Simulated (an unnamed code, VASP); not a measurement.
**One calculation of HgSe, two programs**

Contents of INCAR:

```
SYSTEM = HgSe
ALGO = Normal
EDIFF = 1E-8
ENCUT = 400
GGA = PS
GGA_COMPAT = .FALSE.
ISIF = 2
ISMEAR = -1
LASPH = .TRUE.
LCHARG = .FALSE.
LEFG = .TRUE.
LREAL = .FALSE.
LWAVE = .FALSE.
NBANDS = 16
NELM = 120
PREC = Accurate
SIGMA = 0.01
```

The input KPOINTS:

```
k-points
0
G
  8 8 8
  0 0 0
```

The input POSCAR:

```
HgSe
1.0
    0.0000000000      2.9740234261      2.9740234261
    2.9740234261      0.0000000000      2.9740234261
    2.9740234261      2.9740234261      0.0000000000
Hg Se
1 1
Direct
    0.0000000000      0.0000000000      0.0000000000
    0.7500000000      0.7500000000      0.7500000000
```

Input for the unnamed code:

```yaml
crystal:
  lattice:
    - [0.0, 2.9740234261, 2.9740234261]
    - [2.9740234261, 0.0, 2.9740234261]
    - [2.9740234261, 2.9740234261, 0.0]
  atoms:
    - { symbol: Hg, position: [0.0, 0.0, 0.0] }
    - { symbol: Se, position: [0.75, 0.75, 0.75] }
kpoints:
  mp_grid: { grid: [8, 8, 8] }
scf:
  occupations: { method: fermi_dirac, width: 0.01 }
hamiltonian:
  xc: pbesol
  pseudopotentials: { kind: all_electron, datasets: crystal }
output:
  forces: true
  stress: true
  eigenvalues: true
  efg: { contact_densities: true }
```

Change from the starting cell: volume scaled by 0.94, crystal datasets.

Alike in both runs: task electric field gradients; functional PBEsol; k mesh 8 × 8 × 8; occupations fermi-dirac, width 0.01 eV; no spin polarisation.

```csv
,VASP,unnamed code
version,VASP 6.6.1,unnamed code
potentials or method,"VASP PAW PBE potentials, release 64 (Hg, Se), cutoff 400 eV","all-electron PAW with datasets made for the crystal, scalar-relativistic"
```

The unnamed code gave:

* pressure (GPa): 6.0

Problem. Estimate VASP's values.

Solution. Pressure (GPa): 6.4.

VASP's potentials were made for PBE, not for PBEsol. The unnamed code ran all-electron here, and VASP with PAW potentials.

Spin-orbit coupling is off throughout.

Run times:

|  | unnamed code | VASP |
| --- | --- | --- |
| wall time | 8.8 s | not given |
| run on | 1 thread | 1 core |
| processor | Arm Neoverse V1 | AMD EPYC 7R13 |
| launch command | `dft run input.yaml --threads 1 --pin off --max-ram 3072MiB --backend cpu --events-out ev --progress --plain --runs-dir out` | `mpirun -np 1 vasp_std > vasp.out` |

Each time is that of a single run on a shared host, so it is rough. A run may also have computed things that aren't shown. The unnamed code was a development build.
